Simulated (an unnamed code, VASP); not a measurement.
## Ba2Ir in VASP and in the unnamed code

```
Ba Ir
1.0
    -3.06289    3.06289    6.90272
     3.06289   -3.06289    6.90272
     3.06289    3.06289   -6.90272
Ba Ir
4 2
Cartesian
  0.0000 0.0000 3.0484
  0.0000 3.0629 6.4998
  0.0000 3.0629 0.4030
  0.0000 0.0000 10.7570
  0.0000 0.0000 0.0000
  0.0000 3.0629 3.4514
```

Alike in both runs: functional PBE; k mesh 6 × 6 × 6; occupations gaussian, width 0.1 eV; no spin polarisation.

The unnamed code relaxed the structure, and its values are those at the end. VASP's run is a single point on that final structure, the one shown.

```csv
,VASP,unnamed code
version,VASP 6.6.1,unnamed code
potentials or method,"VASP PAW PBE potentials, release 64 (Ba_sv, Ir)","scalar-relativistic, plane waves, PAW"
plane-wave cutoff (eV),520,420
valence electrons in the cell,58,74
```

```csv
,VASP,unnamed code,unnamed code less VASP
gap on the k mesh at the Fermi level (eV),none,none,-
pressure (GPa),1.1,0.2,-0.93
rms of the force components (eV/Å),0.051,0.002,-0.0496
```

A gap of «none» marks a metal or a gap that the smearing closes. With one functional, cell and mesh, what is left measures potentials, basis and numerics. VASP's potentials hold 58 valence electrons a cell and the unnamed code's 74, so a difference there can come from the potentials and not from the codes.

Neither program's run includes spin-orbit coupling.

How long it took:

|  | VASP | unnamed code |
| --- | --- | --- |
| wall time | not given | 189 s |
| run on | 1 core | 1 thread |
| processor | Intel Xeon 6975P-C (Granite Rapids) | Arm Neoverse V2 |
| launch command | `mpirun -np 1 vasp_std > vasp.out` | `dft run input.yaml --threads 1 --pin off --max-ram 2560MiB --backend cpu --events-out ev --progress --plain --runs-dir out` |

Each run was timed once on a shared host, so it is rough. The unnamed code's time covers its whole relaxation, of 9 steps. The unnamed code was a development build. These times show the scale of the cost.
